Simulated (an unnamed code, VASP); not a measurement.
## HfSiO4: VASP beside the unnamed code

File INCAR:

```
SYSTEM = HfSiO4
ALGO     = Normal         ! electronic algorithm
EDIFF    = 1E-6           ! SCF threshold, eV
ENCUT    = 600            ! plane-wave cutoff, eV
GGA      = PS             ! functional
GGA_COMPAT= .FALSE.      
ISIF     = 2              ! what is computed and relaxed
ISMEAR   = -1             ! smearing method
LASPH    = .TRUE.         ! aspherical terms in the spheres
LCHARG   = .TRUE.         ! write CHGCAR
LELF     = .TRUE.         ! ELF
LREAL    = .FALSE.        ! projectors in reciprocal space
LVHAR    = .TRUE.       
LWAVE    = .FALSE.        ! write WAVECAR
NBANDS   = 50             ! bands
NELM     = 120            ! most SCF steps
PREC     = Accurate       ! precision mode
SIGMA    = 0.05           ! smearing width, eV
```

The input KPOINTS:

```
k-points
0
G
  6 6 6
  0 0 0
```

POSCAR

```
HfSiO4
1.0
   -3.2862500000      3.2862500000      2.9816000000
    3.2862500000     -3.2862500000      2.9816000000
    3.2862500000      3.2862500000     -2.9816000000
Hf Si O
2 2 8
Direct
    0.0069820000     -0.0024570000     -0.0047970000
    0.7395110000      0.2463290000      0.5000720000
    0.5048050000      0.4937170000      0.0035470000
    0.2502010000      0.7518080000      0.5061150000
    0.6773400000      0.4991000000      0.8179680000
    0.2413730000      0.9290060000      0.3161490000
    0.6817460000      0.8622380000      0.1789160000
    0.6063490000      0.9256790000      0.6854870000
    0.0669120000      0.3781180000      0.3091970000
    0.5009560000      0.3247080000      0.1831110000
    0.0725600000      0.7570070000      0.6900340000
    0.1335140000      0.3232060000      0.8100990000
```

File input.yaml:

```yaml
crystal:
  lattice:
    - [-3.28625, 3.28625, 2.9816]
    - [3.28625, -3.28625, 2.9816]
    - [3.28625, 3.28625, -2.9816]
  atoms:
    - { symbol: Hf, position: [0.006982, -0.002457, -0.004797] }
    - { symbol: Hf, position: [0.739511, 0.246329, 0.500072] }
    - { symbol: Si, position: [0.504805, 0.493717, 0.003547] }
    - { symbol: Si, position: [0.250201, 0.751808, 0.506115] }
    - { symbol: O, position: [0.67734, 0.4991, 0.817968] }
    - { symbol: O, position: [0.241373, 0.929006, 0.316149] }
    - { symbol: O, position: [0.681746, 0.862238, 0.178916] }
    - { symbol: O, position: [0.606349, 0.925679, 0.685487] }
    - { symbol: O, position: [0.066912, 0.378118, 0.309197] }
    - { symbol: O, position: [0.500956, 0.324708, 0.183111] }
    - { symbol: O, position: [0.07256, 0.757007, 0.690034] }
    - { symbol: O, position: [0.133514, 0.323206, 0.810099] }
hamiltonian:
  xc: pbesol
  pseudopotentials: { kind: paw }
kpoints:
  mp_grid: { grid: [6, 6, 6] }
scf:
  occupations: { method: fermi_dirac, width: 0.05 }
output:
  forces: true
  stress: true
  eigenvalues: true
```

Change from the starting cell: atoms moved at random, drawn with an rms of 0.05 Å.

Alike in both runs: task single point; functional PBEsol; k mesh 6 × 6 × 6; occupations fermi-dirac, width 0.05 eV; no spin polarisation.

|  | VASP | unnamed code |
| --- | --- | --- |
| version | VASP 6.6.1 | unnamed code |
| potentials or method | VASP PAW PBE potentials, release 64 (Hf_pv, Si, O) | unnamed-code PAW |
| plane-wave cutoff (eV) | 600 | 420 |
| valence electrons in the cell | 76 | 108 |

```tsv
	VASP	unnamed code	unnamed code less VASP
gap on the k mesh at the Fermi level (eV)	5.11	5.16	+0.044
least direct gap on the mesh (eV)	5.49	5.53	+0.039
pressure (GPa)	1.0	2.5	+1.54
traceless stress, the component that is largest in VASP (GPa)	-2.69	-2.64	+0.056
rms of the force components (eV/Å)	1.191	1.137	-0.0542
```

VASP's potentials were made for PBE, not for PBEsol. Atom by atom the forces differ by 0.112 eV/Å (rms over components). With one functional, cell and mesh, what is left measures potentials, basis and numerics. VASP's potentials hold 76 valence electrons a cell and the unnamed code's 108, so a difference there can come from the potentials and not from the codes.

Spin-orbit coupling is off throughout.

Run times:

|  | VASP | unnamed code |
| --- | --- | --- |
| wall time | not given | 27 s |
| run on | 1 core | 4 threads |
| processor | AMD EPYC 9R45 (Zen 5) | Arm Neoverse V1 |
| launch command | `mpirun -np 1 vasp_std > vasp.out` | `dft run input.yaml --threads 4 --pin off --max-ram 11264MiB --backend cpu --events-out ev --progress --plain --runs-dir out` |

Each run was timed once on a host shared with other jobs, which can slow it. A run may also have computed things that aren't shown. The unnamed code was a development build.
